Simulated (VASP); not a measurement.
Fe:

```
Fe
1.0
     2.86048    0.00000    0.00000
     0.00000    2.86048    0.00000
     0.00000    0.00000    2.86048
Fe
2
Direct
  0.00000 0.00000 0.00000
  0.50000 0.50000 0.50000
```

Program: VASP 6.6.1. Alike in all runs: task single point; level PBEsol; potentials or basis VASP PAW PBE potentials, release 64 (Fe); cell as given; k mesh 11 × 11 × 11; cutoff (eV) 600; smearing gaussian 0.1 eV.

Problem. Order these runs on this cell by their pressure, lowest first.
A. spin collinear, ferromagnetic start
B. spin off
C. spin collinear, antiferromagnetic start

Solution. B (-31.7 GPa), C (-19.0 GPa), A (-14.4 GPa).

Caveats: the cell stands under tension; the PAW data sets were made with another functional, which shifts forces and pressure a little; the antiferromagnetic order is the one typed at the start, and another may lie lower (at least some runs).

Time and hardware: 3 timed runs behind this (PBEsol single point; inputs of 2 atoms) took 12 to 37 s of wall time each, on one MPI rank of Intel Xeon (Emerald Rapids) or Intel Xeon 8481C. The hosts were shared with other jobs, which can slow a run.
